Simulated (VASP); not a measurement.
# MgSe (I-4m2) in VASP: further runs, part 2 of 2

VASP 6.6.1. Earlier steps stand in the parts before.

### 3 Single point, r2SCAN (uniaxial z strain -3.0%)

Contents of POSCAR:

```
MgSe
1.0
    0.0000000000      2.9735414862      2.8843352416
    2.9735414862      0.0000000000      2.8843352416
    2.9735414862      2.9735414862      0.0000000000
Mg Se
1 1
Direct
    0.0000000000      0.0000000000      0.0000000000
    0.2500000000      0.2500000000      0.2500000000
```

Contents of INCAR.step1:

```
ALGO     = Normal         # electronic algorithm
EDIFF    = 1E-5           # SCF threshold, eV
ENCUT    = 660            # plane-wave cutoff, eV
GGA      = PE             # functional
GGA_COMPAT= False        
ISMEAR   = 0              # smearing method
LASPH    = True           # aspherical terms in the spheres
LCHARG   = False          # write CHGCAR
LREAL    = False          # projectors in reciprocal space
LWAVE    = True           # write WAVECAR
NBANDS   = 11             # bands
NELM     = 120            # most SCF steps
PREC     = Accurate       # precision mode
SIGMA    = 0.01           # smearing width, eV
```

Contents of INCAR.step2:

```
ALGO     = Normal         # electronic algorithm
EDIFF    = 1E-6           # SCF threshold, eV
ENCUT    = 660            # plane-wave cutoff, eV
GGA_COMPAT= False        
ISIF     = 2              # what is computed and relaxed
ISMEAR   = 0              # smearing method
ISTART   = 1            
LASPH    = True           # aspherical terms in the spheres
LCHARG   = True           # write CHGCAR
LELF     = True           # ELF
LMIXTAU  = True         
LREAL    = False          # projectors in reciprocal space
LVHAR    = True         
LWAVE    = False          # write WAVECAR
METAGGA  = R2SCAN         # meta-GGA
NBANDS   = 11             # bands
NELM     = 120            # most SCF steps
PREC     = Accurate       # precision mode
SIGMA    = 0.01           # smearing width, eV
```

Contents of KPOINTS:

```
k-points
0
Gamma
  8 8 8
```

Potentials or basis: VASP PAW PBE potentials, release 64 (Mg, Se).

Started as:

```bash
> cat potpaw_PBE.64/Mg/POTCAR potpaw_PBE.64/Se/POTCAR > POTCAR
> cp INCAR.step1 INCAR
> mpirun -np 1 vasp_std > vasp.out
> cp INCAR.step2 INCAR
> mpirun -np 1 vasp_std > vasp.out
```

OUTCAR:

```text
EDIFF = 1E-6
   ENCUT = 660
   ISIF = 2
   ISMEAR = 0
   ISTART = 1
   LASPH = True
   LREAL = False
   METAGGA = R2SCAN
   NELM = 120
   PREC = Accurate

 ion  position               nearest neighbor table
   1  0.000  0.000  0.000-   2 2.55   2 2.55   2 2.55   2 2.55
   2  0.250  0.250  0.250-   1 2.55   1 2.55   1 2.55   1 2.55

  LATTYP: Found a body centered tetragonal cell.
 ALAT       =     4.2052226981
 C/A-ratio  =     1.3717871555

  Lattice vectors:

 A1 = (   0.0000000000,  -2.9735414862,  -2.8843352416)
 A2 = (   0.0000000000,   2.9735414862,  -2.8843352416)
 A3 = (   2.9735414862,   0.0000000000,   2.8843352416)

Analysis of symmetry for initial positions (statically):
=====================================================================
 Subroutine PRICEL returns:
 Original cell was already a primitive cell.

 Routine SETGRP: Setting up the symmetry group for a
 body centered tetragonal supercell.

 Subroutine GETGRP returns: Found  8 space group operations
 (whereof  8 operations were pure point group operations)
 out of a pool of 16 trial point group operations.

The static configuration has the point symmetry D_2d.

Analysis of symmetry for dynamics (positions and initial velocities):
=====================================================================
 Subroutine PRICEL returns:
 Original cell was already a primitive cell.

 Routine SETGRP: Setting up the symmetry group for a
 body centered tetragonal supercell.

 Subroutine GETGRP returns: Found  8 space group operations
 (whereof  8 operations were pure point group operations)
 out of a pool of 16 trial point group operations.

The dynamic configuration has the point symmetry D_2d.

 Subroutine INISYM returns: Found  8 space group operations
 (whereof  8 operations are pure point group operations),
 and found     1 'primitive' translations

----------------------------------------------------------------------------------------
[... 119 lines left out ...]
   LHFCALC =     F    Hartree Fock is set to
   AEXX    =    0.0000 exact exchange contribution
   IVDW    =     0    specifies the selected vdW correction
   LEPSILON=     F    determine dielectric tensor
   LRPA    =     F    only Hartree local field effects (RPA)
 non-spin polarized calculation
 Gauss-broadening in eV      SIGMA  =   0.01
  energy-cutoff  :      660.00
  volume of cell :       51.01
 maximum number of plane-waves:      1988
   NGX = 17   NGY = 17   NGZ = 17

 number of electron       8.0000000 magnetization

 Free energy of the ion-electron system (eV)
  ---------------------------------------------------
  ext. energy  EPLUGINS =         0.00000000
  ---------------------------------------------------
  free energy    TOTEN  =       -21.39230966 eV

  energy without entropy =      -21.39230966  energy(sigma->0) =      -21.39230966

 E-fermi :   0.7017     XC(G=0):  -8.6566

 val. band max:        0.5937484308   @ k =   0.0000   0.0000   0.0000
 cond. band min:       3.9981376652   @ k =   0.0000   0.0000   0.0000
 fundamental gap:      3.4043892344
 Fermi energy:         0.7017228207

 k-point     1 :       0.0000    0.0000    0.0000
  band No.  band energies     occupation
      1     -11.5649      2.00000
      2       0.5115      2.00000
      3       0.5115      2.00000
      4       0.5937      2.00000
      5       3.9981      0.00000
      6       8.3846      0.00000
      7       8.3846      0.00000
      8       8.3966      0.00000
      9      11.2876      0.00000
     10      11.7912      0.00000
     11      13.3851      0.00000
[... 309 lines left out ...]
 k-point    24 :       0.3750    0.0000    0.1250
  band No.  band energies     occupation
      1     -11.0710      2.00000
      2      -2.0984      2.00000
      3      -0.0846      2.00000
      4       0.0730      2.00000
      5       6.0692      0.00000
      6       7.6133      0.00000
      7       8.7071      0.00000
      8       9.0427      0.00000
      9      11.4206      0.00000
     10      12.9190      0.00000
     11      13.3020      0.00000

 [... further k-points ...]

------------------------ aborting loop because EDIFF is reached ----------------------------------------

  FORCE on cell =-STRESS in cart. coord.  units (eV):
  Direction    XX          YY          ZZ          XY          YZ          ZX
  --------------------------------------------------------------------------------------
  -------------------------------------------------------------------------------------
  Total        0.3874655      0.3874655      0.5495553      0.0000000      0.0000000      0.0000000
  in kB       12.1708218     12.1708218     17.2622827      0.0000000      0.0000000      0.0000000
  external PRESSURE =      13.8679755 kB  Pullay stress =       0.0000000 kB

 VOLUME and BASIS-vectors are now :
 -----------------------------------------------------------------------------
  energy-cutoff  :      660.00
  volume of cell :       51.01
      direct lattice vectors                 reciprocal lattice vectors
     0.000000000  2.973541486  2.884335242    -0.168149663  0.168149663  0.173350168
     2.973541486  0.000000000  2.884335242     0.168149663 -0.168149663  0.173350168
     2.973541486  2.973541486  0.000000000     0.168149663  0.168149663 -0.173350168

 POSITION                                       TOTAL-FORCE (eV/Angst)
 -----------------------------------------------------------------------------------
      0.00000      0.00000      0.00000         0.000000     -0.000000     -0.000000
      1.48677      1.48677      1.44217        -0.000000      0.000000      0.000000
 -----------------------------------------------------------------------------------
    total drift:                                0.000000      0.000000      0.000000

  FREE ENERGIE OF THE ION-ELECTRON SYSTEM (eV)
  ---------------------------------------------------
  free  energy   TOTEN  =       -21.3923096620 eV

  energy  without entropy=      -21.3923096620  energy(sigma->0) =      -21.39230966
```

OUTCAR.step1:

```text
EDIFF = 1E-5
   ENCUT = 660
   GGA = PE
   ISMEAR = 0
   LASPH = True
[... 557 lines left out ...]
 -----------------------------------------------------------------------------------
      0.00000      0.00000      0.00000         0.000000      0.000000      0.000000
      1.48677      1.48677      1.44217        -0.000000     -0.000000     -0.000000
 -----------------------------------------------------------------------------------
    total drift:                                0.000000      0.000000      0.000000

  FREE ENERGIE OF THE ION-ELECTRON SYSTEM (eV)
  ---------------------------------------------------
  free  energy   TOTEN  =        -7.4960537532 eV

  energy  without entropy=       -7.4960537532  energy(sigma->0) =       -7.49605375
```

Run time: 65 s. Hardware: 1 thread of Intel Xeon 6975P-C (Granite Rapids), shared host; peak memory 0.24 GiB.

Results:

```yaml
Free_energy: -21.3923 eV
Pressure: 1.4 GPa
Band_gap_on_the_k_mesh: 3.40 eV
```

Caveat: the cell differs from its parent crystal (uniaxial z strain -3.0%); the PAW data sets were made with another functional, which shifts forces and pressure a little. A k mesh can miss the band edges.
